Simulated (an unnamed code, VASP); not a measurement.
Two plane-wave programs on GeW2

The input INCAR:

```
PREC     = Accurate       # precision mode
ENCUT    = 520            # plane-wave cutoff, eV
EDIFF    = 1E-6           # SCF threshold, eV
ISMEAR   = 0              # smearing method
SIGMA    = 0.1            # smearing width, eV
LREAL    = F              # projectors in reciprocal space
LASPH    = T              # aspherical terms in the spheres
NELM     = 100            # most SCF steps
ALGO     = Normal         # electronic algorithm
ISIF     = 2              # what is computed and relaxed
LWAVE    = F              # write WAVECAR
LCHARG   = F              # write CHGCAR
GGA      = PE             # functional
NBANDS   = 28             # bands
```

The input KPOINTS:

```
regular mesh
0
Gamma
  6 6 4
```

The input POSCAR:

```
GeW2
1.0
    2.9048865000      0.0000000000      0.0000000000
    0.0000000000      2.9048865000      0.0000000000
    0.0000000000      0.0000000000      5.9935100300
Ge W
1 2
Direct
    0.0000000000      0.0000000000      0.0000000000
    0.5000000000      0.5000000000      0.2949999900
    0.5000000000      0.5000000000      0.7050000100
```

Input for the unnamed code:

```yaml
crystal:
  lattice:
    - [2.9048865, 0.0, 0.0]
    - [0.0, 2.9048865, 0.0]
    - [0.0, 0.0, 5.99351003]
  atoms:
    - { symbol: Ge, position: [0.0, 0.0, 0.0] }
    - { symbol: W, position: [0.5, 0.5, 0.29499999] }
    - { symbol: W, position: [0.5, 0.5, 0.70500001] }
basis:
  ecutwfc: 420
kpoints:
  mp_grid: { grid: [6, 6, 4] }
hamiltonian:
  xc: pbe
scf:
  occupations: { method: gaussian, width: 0.1 }
  lower_state_search: "off"
output:
  forces: true
  stress: true
  eigenvalues: true
```

Change from the starting cell: species swapped into the Ga2Cu type (P4/mmm, No. 123).

Alike in both runs: task single point; functional PBE; k mesh 6 × 6 × 4; occupations gaussian, width 0.1 eV; no spin polarisation.

|  | VASP | unnamed code |
| --- | --- | --- |
| version | VASP 6.6.1 | unnamed code |
| potentials or method | VASP PAW PBE potentials, release 64 (Ge_d, W_sv) | scalar-relativistic, plane waves, PAW |
| plane-wave cutoff (eV) | 520 | 420 |
| valence electrons in the cell | 42 | 42 |

|  | VASP | unnamed code | unnamed code less VASP |
| --- | --- | --- | --- |
| gap on the k mesh at the Fermi level (eV) | none | none | - |
| pressure (GPa) | 2.1 | 1.6 | -0.49 |
| traceless stress, the component that is largest in VASP (GPa) | 3.15 | 2.79 | -0.365 |
| rms of the force components (eV/Å) | 0.190 | 0.167 | -0.0225 |

Atom by atom the forces differ by 0.023 eV/Å (rms over components). A gap of «none» marks a metal or a gap that the smearing closes. The functional is the same, so the differences come from potentials, cutoffs and numerics.

The k mesh is coarse, so the values compare programs but aren't converged. Spin-orbit coupling is off throughout.

Cost of the runs:

- unnamed code: 4.8 s of wall time on 1 thread of an Intel Xeon at 2.5 GHz (Skylake/Cascade Lake), started by `dft run input.yaml --threads 1 --pin off --max-ram 2560MiB --backend cpu --events-out ev --progress --plain --runs-dir out`.

Each run was timed once on a shared host, so it is rough. A time includes anything else that the run computed. The unnamed code was a development build.
